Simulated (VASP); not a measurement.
Here is a VASP 6.6.1 calculation.

File POSCAR:

```
NaSrI3
1.0
    6.5256425328      0.0000000000      0.0000000000
    0.0000000000      6.5256425328      0.0000000000
    0.0000000000      0.0000000000      6.3679466142
Na Sr I
1 1 3
Direct
    0.0000000000      0.0000000000      0.0000000000
    0.5000000000      0.5000000000      0.5000000000
    0.5000000000      0.5000000000      0.0000000000
    0.5000000000      0.0000000000      0.5000000000
    0.0000000000      0.5000000000      0.5000000000
```

File INCAR.step1:

```
ALGO     = Normal         # electronic algorithm
EDIFF    = 1E-5           # SCF threshold, eV
ENCUT    = 520            # plane-wave cutoff, eV
GGA      = PE             # functional
ISIF     = 2              # what is computed and relaxed
ISMEAR   = 0              # smearing method
LASPH    = True           # aspherical terms in the spheres
LREAL    = False          # projectors in reciprocal space
LWAVE    = True           # write WAVECAR
NBANDS   = 27             # bands
NELM     = 100            # most SCF steps
PREC     = Accurate       # precision mode
SIGMA    = 0.01           # smearing width, eV
```

File INCAR.step2:

```
ALGO     = Normal         # electronic algorithm
EDIFF    = 1E-7           # SCF threshold, eV
ENCUT    = 520            # plane-wave cutoff, eV
GGA      = PE             # functional
HFSCREEN = 0.2079         # screening, 1/A
ISIF     = 2              # what is computed and relaxed
ISMEAR   = 0              # smearing method
ISTART   = 1            
LASPH    = True           # aspherical terms in the spheres
LCHARG   = True           # write CHGCAR
LELF     = True           # ELF
LHFCALC  = True           # exact exchange
LREAL    = False          # projectors in reciprocal space
LVHAR    = True         
LWAVE    = False          # write WAVECAR
NBANDS   = 27             # bands
NELM     = 100            # most SCF steps
PREC     = Accurate       # precision mode
PRECFOCK = Fast         
SIGMA    = 0.01           # smearing width, eV
```

Contents of KPOINTS:

```
k-points
0
Gamma
  2 2 2
```

Potentials or basis: VASP PAW PBE potentials, release 64 (Na_pv, Sr_sv, I).

Command:

```console
$ cat potpaw_PBE.64/Na_pv/POTCAR potpaw_PBE.64/Sr_sv/POTCAR potpaw_PBE.64/I/POTCAR > POTCAR
$ cp INCAR.step1 INCAR
$ mpirun -np 1 vasp_std > vasp.out
$ cp INCAR.step2 INCAR
$ mpirun -np 1 vasp_std > vasp.out
```

Q: What does it give for the band gap on the k mesh?

A: 3.33 eV (least direct gap 3.63 eV).

Q: Estimate the pressure.

A: -0.3 GPa.

Stress tensor (GPa, compression positive):
```
-0.49  0.00  0.00
 0.00 -0.49  0.00
 0.00  0.00  0.19
```

Caveat: the k points lie up to 0.49 Å⁻¹ apart; the cell differs from its parent crystal (epitaxial xy strain +2.0%); the PAW data sets were made with another functional, which shifts forces and pressure a little; spin-orbit coupling is left out, which moves the levels of the heavy elements. A k mesh can miss the band edges.

The HSE06 single point behind this (5 atoms in its input) took 3.7 min of wall time on one MPI rank of AMD EPYC 9R45 (Zen 5). The host was shared with other jobs, which can slow a run.
